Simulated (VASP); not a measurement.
# C (Fd-3m) in VASP: electric field gradients with LDA

Aim: the electric field gradients of C with LDA.

All numbers are computed with VASP 6.6.1; they aren't measurements. Logs are shortened: lines on timing, memory, paths and dates and some standing lists are left out, and cuts for length are marked.

## Step 1: The cell of the first run

It takes space group Fd-3m (No. 227, cubic). The conventional cell has a = 3.572 Å, b = 3.572 Å, c = 3.572 Å, α = 90.00°, β = 90.00°, γ = 90.00°. C (site symmetry -43m) has 4 C at 1.55 Å within 2.1 Å.

## Step 2: Electric field gradients, LDA

INCAR reads:

```
SYSTEM = C
PREC = Accurate
ENCUT = 1000
EDIFF = 1E-8
ISMEAR = -1
SIGMA = 0.05
LREAL = .FALSE.
LASPH = .TRUE.
NELM = 120
ALGO = Normal
ISIF = 2
LWAVE = .FALSE.
LCHARG = .FALSE.
GGA = CA
LEFG = .TRUE.
NBANDS = 11
GGA_COMPAT = .FALSE.
```

KPOINTS reads:

```
Automatic mesh
0
G
  13 13 13
  0 0 0
```

POSCAR reads:

```
C
1.0
    0.0000000000      1.7857835700      1.7857835700
    1.7857835700      0.0000000000      1.7857835700
    1.7857835700      1.7857835700      0.0000000000
C
2
Direct
    0.0000000000      0.0000000000      0.0000000000
    0.2500000000      0.2500000000      0.2500000000
```

Potentials or basis: VASP PAW LDA potentials, release 64 (C_h).

The run is started by

```bash
$ cat potpaw_LDA.64/C_h/POTCAR > POTCAR
$ mpirun -np 1 vasp_std > vasp.out
```

OUTCAR:

```text
SYSTEM = C
   PREC = Accurate
   ENCUT = 1000
   EDIFF = 1E-8
   ISMEAR = -1
   LREAL = .FALSE.
   LASPH = .TRUE.
   NELM = 120
   ISIF = 2
   GGA = CA

 ion  position               nearest neighbor table
   1  0.000  0.000  0.000-
   2  0.250  0.250  0.250-

  LATTYP: Found a face centered cubic cell.
 ALAT       =     3.5715671400

  Lattice vectors:

 A1 = (   0.0000000000,   1.7857835700,   1.7857835700)
 A2 = (   1.7857835700,   0.0000000000,   1.7857835700)
 A3 = (   1.7857835700,   1.7857835700,   0.0000000000)

Analysis of symmetry for initial positions (statically):
=====================================================================
 Subroutine PRICEL returns:
 Original cell was already a primitive cell.

 Routine SETGRP: Setting up the symmetry group for a
 face centered cubic supercell.

 Subroutine GETGRP returns: Found 48 space group operations
 (whereof 24 operations were pure point group operations)
 out of a pool of 48 trial point group operations.

The static configuration has the point symmetry T_d .
 The point group associated with its full space group is O_h .

Analysis of symmetry for dynamics (positions and initial velocities):
=====================================================================
 Subroutine PRICEL returns:
 Original cell was already a primitive cell.

 Routine SETGRP: Setting up the symmetry group for a
 face centered cubic supercell.

 Subroutine GETGRP returns: Found 48 space group operations
 (whereof 24 operations were pure point group operations)
 out of a pool of 48 trial point group operations.

The dynamic configuration has the point symmetry T_d .
 The point group associated with its full space group is O_h .

 Subroutine INISYM returns: Found 48 space group operations
 (whereof 24 operations are pure point group operations),
 and found     1 'primitive' translations

----------------------------------------------------------------------------------------

                                     Primitive cell

  volume of cell :      11.3898

  direct lattice vectors                    reciprocal lattice vectors
     0.000000000  1.785783570  1.785783570    -0.279989137  0.279989137  0.279989137
     1.785783570  0.000000000  1.785783570     0.279989137 -0.279989137  0.279989137
     1.785783570  1.785783570  0.000000000     0.279989137  0.279989137 -0.279989137

  length of vectors
     2.525479344  2.525479344  2.525479344     0.484955410  0.484955410  0.484955410

  position of ions in fractional coordinates (direct lattice)
     0.000000000  0.000000000  0.000000000
     0.250000000  0.250000000  0.250000000

  ion indices of the primitive-cell ions
   primitive index   ion index
                 1           1
                 2           2

----------------------------------------------------------------------------------------

 KPOINTS: Automatic mesh

Automatic generation of k-mesh.
 Grid dimensions read from file:
 generate k-points for:   13   13   13

 Generating k-lattice:

  Cartesian coordinates                     Fractional coordinates (reciprocal lattice)
    -0.021537626  0.021537626  0.021537626     0.076923077  0.000000000  0.000000000
     0.021537626 -0.021537626  0.021537626     0.000000000  0.076923077  0.000000000
     0.021537626  0.021537626 -0.021537626     0.000000000  0.000000000  0.076923077

  Length of vectors
     0.037304262  0.037304262  0.037304262

  Shift w.r.t. Gamma in fractional coordinates (k-lattice)
     0.000000000  0.000000000  0.000000000

 Subroutine IBZKPT returns following result:
 ===========================================

 Found     84 irreducible k-points:

 Following reciprocal coordinates:
            Coordinates               Weight
  0.000000  0.000000  0.000000      1.000000
  0.076923  0.000000  0.000000      8.000000
  0.153846  0.000000  0.000000      8.000000
  0.230769  0.000000  0.000000      8.000000
  0.307692  0.000000  0.000000      8.000000
  0.384615  0.000000  0.000000      8.000000
[... 16 lines left out ...]
  0.384615  0.153846  0.000000     24.000000
  0.461538  0.153846  0.000000     24.000000
 [... further k-points ...]
   k-points           NKPTS =     84   k-points in BZ     NKDIM =     84   number of bands    NBANDS=     11
   number of dos      NEDOS =    301   number of ions     NIONS =      2
   total plane-waves  NPLWV =  21952
   dimension x,y,z NGX =    28 NGY =   28 NGZ =   28
   dimension x,y,z NGXF=    56 NGYF=   56 NGZF=   56
   ions per type =               2
   NGX,Y,Z   is equivalent  to a cutoff of  18.43, 18.43, 18.43 a.u.
   NGXF,Y,Z  is equivalent  to a cutoff of  36.86, 36.86, 36.86 a.u.
 SYSTEM =  C
   PREC   = accura    normal or accurate (medium, high low for compatibility)
   ISTART =      0    job   : 0-new  1-cont  2-samecut
   ICHARG =      2    charge: 1-file 2-atom 10-const
   ISPIN  =      1    spin polarized calculation?
   LNONCOLLINEAR =      F non collinear calculations
   LSORBIT =      F    spin-orbit coupling
   LASPH  =      T    aspherical Exc in radial PAW
   ENCUT  = 1000.0 eV  73.50 Ry    8.57 a.u.   6.51  6.51  6.51*2*pi/ulx,y,z
   NELM   =    120;   NELMIN=  2; NELMDL= -5     # of ELM steps
   EDIFF  = 0.1E-07   stopping-criterion for ELM
   LREAL  =      F    real-space projection
   EDIFFG = 0.1E-06   stopping-criterion for IOM
   NSW    =      0    number of steps for IOM
   IBRION =     -1    ionic relax: 0-MD 1-quasi-New 2-CG
   NFREE  =      0    steps in history (QN), initial steepest desc. (CG)
   ISIF   =      2    stress and relaxation
   ISYM   =      2    0-nonsym 1-usesym 2-fastsym
   POTIM  = 0.5000    time-step for ionic-motion
   TEBEG  =    0.0;   TEEND  =   0.0 temperature during run
   PSTRESS=    0.0 pullay stress
   NELECT =       8.0000    total number of electrons
   NUPDOWN=      -1.0000    fix difference up-down
   EMIN   =  10.00;   EMAX   =-10.00  energy-range for DOS
   EFERMI =   0.00;   METHOD = LEGACY
   ISMEAR =    -1;   SIGMA  =   0.05  broadening in eV -4-tet -1-fermi 0-gaus
   EFERMI_NEDOS =   21; number of points for ismear=-14 and -15
   IALGO  =     38    algorithm
   IMIX   =      4    mixing-type and parameters
     AMIX     =   0.40;   BMIX     =  1.00
     AMIX_MAG =   1.60;   BMIX_MAG =  1.00
  volume/ion in A,a.u.               =       5.69        38.43
  Fermi-wavevector in a.u.,A,eV,Ry     =   1.455233  2.749992 28.813118  2.117704
  Thomas-Fermi vector in A             =   2.572292
   LORBIT       =      0    0 simple, 1 ext, 2 COOP (PROOUT), +10 PAW based schemes
   GGA     = CA    functional components
   LHFCALC =     F    Hartree Fock is set to
   AEXX    =    0.0000 exact exchange contribution
   IVDW    =     0    specifies the selected vdW correction
   LEPSILON=     F    determine dielectric tensor
   LRPA    =     F    only Hartree local field effects (RPA)
 non-spin polarized calculation
  energy-cutoff  :     1000.00
  volume of cell :       11.39
 maximum number of plane-waves:       869
 NGX is ok and might be reduce to    28
   NGX = 13   NGY = 13   NGZ = 13

 number of electron       8.0000000 magnetization

 Free energy of the ion-electron system (eV)
  ---------------------------------------------------
  ext. energy  EPLUGINS =         0.00000000
  ---------------------------------------------------
  free energy    TOTEN  =       -20.25175747 eV

  energy without entropy =      -20.25175747  energy(sigma->0) =      -20.25175747

 E-fermi :  11.7032     XC(G=0): -13.6298

 val. band max:       10.8023754015   @ k =   0.0000   0.0000   0.0000
 cond. band min:      14.9026892971   @ k =   0.3846   0.3846   0.0000
 fundamental gap:      4.1003138956
 Fermi energy:        11.7032136124

 k-point     1 :       0.0000    0.0000    0.0000
  band No.  band energies     occupation
      1     -10.4637      2.00000
      2      10.8024      2.00000
      3      10.8024      2.00000
      4      10.8024      2.00000
      5      16.3343      0.00000
      6      16.3343      0.00000
      7      16.3343      0.00000
      8      24.2587      0.00000
      9      29.7546      0.00000
     10      37.3772      0.00000
     11      37.3772      0.00000
[... 309 lines left out ...]
 k-point    24 :       0.4615    0.1538    0.0000
  band No.  band energies     occupation
      1      -5.4546      2.00000
      2      -0.3362      2.00000
      3       6.4251      2.00000
      4       6.9227      2.00000
      5      17.8124      0.00000
      6      21.2681      0.00000
      7      21.6910      0.00000
      8      24.5123      0.00000
      9      31.0246      0.00000
     10      33.7712      0.00000
     11      37.6364      0.00000

 [... further k-points ...]
[... 5 lines left out ...]
  --------------------------------------------------------------------------------------
  -------------------------------------------------------------------------------------
  Total       -0.9819486     -0.9819486     -0.9819486      0.0000000      0.0000000      0.0000000
  in kB     -138.1283615   -138.1283615   -138.1283615      0.0000000      0.0000000      0.0000000
  external PRESSURE =    -138.1283615 kB  Pullay stress =       0.0000000 kB

 VOLUME and BASIS-vectors are now :
 -----------------------------------------------------------------------------
  energy-cutoff  :     1000.00
  volume of cell :       11.39
      direct lattice vectors                 reciprocal lattice vectors
     0.000000000  1.785783570  1.785783570    -0.279989137  0.279989137  0.279989137
     1.785783570  0.000000000  1.785783570     0.279989137 -0.279989137  0.279989137
     1.785783570  1.785783570  0.000000000     0.279989137  0.279989137 -0.279989137

 POSITION                                       TOTAL-FORCE (eV/Angst)
 -----------------------------------------------------------------------------------
      0.00000      0.00000      0.00000        -0.000000     -0.000000     -0.000000
      0.89289      0.89289      0.89289         0.000000      0.000000      0.000000
 -----------------------------------------------------------------------------------
    total drift:                                0.000000      0.000000      0.000000

  FREE ENERGIE OF THE ION-ELECTRON SYSTEM (eV)
  ---------------------------------------------------
  free  energy   TOTEN  =       -20.2517574667 eV

  energy  without entropy=      -20.2517574666  energy(sigma->0) =      -20.25175747

 Electric field gradients (V/A^2)
---------------------------------------------------------------------
 ion       V_xx      V_yy      V_zz      V_xy      V_xz      V_yz
---------------------------------------------------------------------
   1      -0.000     0.000     0.000    -0.000    -0.000    -0.000
   2      -0.000    -0.000     0.000    -0.000    -0.000    -0.000
---------------------------------------------------------------------

 Electric field gradients after diagonalization (V/A^2)
 (convention: |V_zz| > |V_xx| > |V_yy|)
----------------------------------------------------------------------
 ion       V_xx      V_yy      V_zz     asymmetry (V_yy - V_xx)/ V_zz
----------------------------------------------------------------------
   1       0.000     0.000    -0.000       0.000
   2       0.000     0.000    -0.000       0.000
----------------------------------------------------------------------

           NMR quadrupolar parameters

 Cq : quadrupolar parameter    Cq=e*Q*V_zz/h
 eta: asymmetry parameters     (V_yy - V_xx)/ V_zz
 Q  : nuclear electric quadrupole moment in mb (millibarn)
----------------------------------------------------------------------
 ion       Cq(MHz)       eta       Q (mb)
----------------------------------------------------------------------
   1      -0.000       0.000       1.000
   2      -0.000       0.000       1.000
----------------------------------------------------------------------
```

It took 23 s on 1 thread of AMD EPYC 7R13 (Zen 3), shared host; peak memory 0.11 GiB.

What came out:

| Property | Result |
| --- | --- |
| Free energy | -20.2518 eV |
| Pressure | -13.8 GPa |
| Band gap on the k mesh | 4.10 eV (least direct gap 5.53 eV) |
| Largest electric field gradient by atom | under 0.05 V/Å² on every atom |

Levels at points of the mesh, in eV from the valence-band top:
| k point | band 2 | band 3 | band 4 | band 5 | band 6 | band 7 |
| --- | --- | --- | --- | --- | --- | --- |
| (0.00, 0.00, 0.00) | 0.00 | 0.00 | 0.00 | 5.53 | 5.53 | 5.53 |

Caveat: the cell stands under tension; an odd mesh through Γ misses points on the zone boundary, where band edges can lie.
